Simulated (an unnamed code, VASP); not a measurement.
# One calculation of Br, two programs

```
Br
1.0
    -1.31748    1.36474    3.37555
     1.36474   -1.31748    3.37555
     1.33639    1.33639   -3.35665
Br
1
Direct
  0.00000 0.00000 0.00000
```

Change from the starting cell: equal engineering shear yz, xz and xy +0.0133, equal normal strain along x, y and z -0.0500.

Alike in both runs: task single point; functional PBE; dispersion D3(BJ); k mesh 22 × 22 × 22; occupations gaussian, width 0.15 eV; no spin polarisation.

|  | VASP | unnamed code |
| --- | --- | --- |
| version | VASP 6.6.1 | unnamed code |
| potentials or method | VASP PAW PBE potentials, release 64 (Br) | scalar-relativistic, plane waves, PAW |
| plane-wave cutoff (eV) | 520 | 420 |
| valence electrons in the cell | 7 | 7 |

The unnamed code gave:

```
gap on the k mesh at the Fermi level (eV)                     : none
pressure (GPa)                                                : 8.3
traceless stress, the component that is largest in VASP (GPa) : -7.00
```

Problem. Which values does VASP return?

Solution. gap on the k mesh at the Fermi level (eV): none; pressure (GPa): 8.3; traceless stress, the component that is largest in VASP (GPa): -7.02.

A gap of «none» marks a metal or a gap that the smearing closes.

Time and hardware:

- unnamed code: 16 s of wall time on 1 thread of an Intel Xeon 6975P-C (Granite Rapids), started by `dft run input.yaml --threads 1 --pin off --max-ram 2048MiB --backend cpu --events-out ev --progress --plain --runs-dir out`.

Each time is that of a single run on a host shared with other jobs, which can slow it. A time includes anything else that the run computed. The unnamed code was a development build.
